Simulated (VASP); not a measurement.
A run of VASP 6.6.1:

Contents of INCAR:

```
ALGO = Normal
DIPOL = 0.5 0.5 0.345
EDIFF = 1E-6
ENCUT = 520
GGA = PE
GGA_COMPAT = F
IDIPOL = 3
ISIF = 2
ISMEAR = 0
ISPIN = 2
IVDW = 12
LASPH = T
LCHARG = F
LDIPOL = T
LMAXMIX = 4
LORBIT = 11
LREAL = F
LWAVE = F
MAGMOM = 0 0 0 1
NBANDS = 26
NELM = 200
NELMDL = -8
PREC = Accurate
SIGMA = 0.1
```

KPOINTS

```
k-points
0
Gamma
  9 9 1
```

File POSCAR:

```
NiTeSCl
1.0
    3.4471068054      0.0000000000      0.0000000000
   -1.7235534027      2.9852820631      0.0000000000
    0.0000000000      0.0000000000     18.2484351033
Ni S Te Cl
1 1 1 1
Direct
    0.0000000000      0.0000000000      0.3119718096
    0.3333333333      0.6666666667      0.3698089762
    0.3333333333      0.6666666667      0.2191968778
    0.3333333333      1.0000000000      0.4783160059
```

Potentials or basis: VASP PAW PBE potentials, release 64 (Ni, S, Te, Cl).

Launch:

```bash
$ cat potpaw_PBE.64/Ni/POTCAR potpaw_PBE.64/S/POTCAR potpaw_PBE.64/Te/POTCAR potpaw_PBE.64/Cl/POTCAR > POTCAR
$ mpirun -np 1 vasp_std > vasp.out
```

Hardware: 1 thread of Intel(R) Xeon(R) Platinum 8259CL CPU @ 2.50GHz (Skylake/Cascade Lake) (shared host).

Estimate the wall time of this run.

Wall time 13 min on 1 thread of Intel(R) Xeon(R) Platinum 8259CL CPU @ 2.50GHz (Skylake/Cascade Lake) (shared host), peak memory 0.64 GiB. Counts: scf iterations 33, k points 41.
